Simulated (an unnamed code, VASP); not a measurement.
**Two plane-wave programs on Li**

INCAR

```
PREC = Accurate
ENCUT = 750
EDIFF = 1E-6
ISMEAR = -1
SIGMA = 0.05
LREAL = False
LASPH = True
NELM = 120
ALGO = Normal
ISIF = 2
LWAVE = False
LCHARG = False
GGA = PE
NBANDS = 8
GGA_COMPAT = False
```

The input KPOINTS:

```
Automatic mesh
0
Gamma
  9 9 9
```

File POSCAR:

```
Li
1.0
   -1.7195570000      1.7195570000      1.7546500000
    1.7195570000     -1.7195570000      1.7546500000
    1.7195570000      1.7195570000     -1.7546500000
Li
1
Direct
    0.0000000000      0.0000000000      0.0000000000
```

The input input.yaml:

```yaml
crystal:
  lattice:
    - [-1.719557, 1.719557, 1.75465]
    - [1.719557, -1.719557, 1.75465]
    - [1.719557, 1.719557, -1.75465]
  atoms:
    - { symbol: Li, position: [0.0, 0.0, 0.0] }
hamiltonian:
  xc: pbe
  pseudopotentials: { kind: paw }
kpoints:
  mp_grid: { grid: [9, 9, 9] }
  band_path:
    path:
      - [[0.0, 0.0, 0.0], [0.0, 0.0, 0.5], [-0.4802, 0.4802, 0.5], [-0.4901, 0.4901, 0.4901], [0.0, 0.0, 0.0], [0.5, 0.5, -0.5], [0.4901, 0.5099, -0.4901], [0.0, 0.5, 0.0], [0.25, 0.25, 0.25], [0.5, 0.5, -0.4802], [0.5, 0.5, -0.5]]
      - [[0.0, 0.0, 0.5], [0.25, 0.25, 0.25]]
    npoints: 14
scf:
  occupations: { method: fermi_dirac, width: 0.05 }
  n_extra_bands: 6
output:
  forces: true
  stress: true
  eigenvalues: true
  fatbands: false
```

Alike in both runs: functional PBE; k mesh 9 × 9 × 9; occupations fermi-dirac, width 0.05 eV; no spin polarisation.

|  | VASP | unnamed code |
| --- | --- | --- |
| version | VASP 6.6.1 | unnamed code |
| potentials or method | VASP PAW PBE potentials, release 64 (Li_sv) | unnamed-code PAW |
| plane-wave cutoff (eV) | 750 | 420 |
| valence electrons in the cell | 3 | 3 |
| task | single point | band structure |

|  | VASP | unnamed code | unnamed code less VASP |
| --- | --- | --- | --- |
| gap on the k mesh at the Fermi level (eV) | none | none | - |
| pressure (GPa) | -0.4 | -0.3 | +0.12 |
| traceless stress, the component that is largest in VASP (GPa) | 0.13 | 0.13 | +0.001 |

A gap of «none» marks a metal or a gap that the smearing closes. The functional is the same, so the differences come from potentials, cutoffs and numerics.

Run times:

- unnamed code: 0.99 s of wall time on 2 threads of an Arm Neoverse V1, started by `dft run input.yaml --threads 2 --pin off --max-ram 5632MiB --backend cpu --events-out ev --progress --plain --runs-dir out`.

Each time is that of a single run on a host shared with other jobs, which can slow it. A run may also have computed things that aren't shown. The unnamed code was a development build. These times show the scale of the cost.
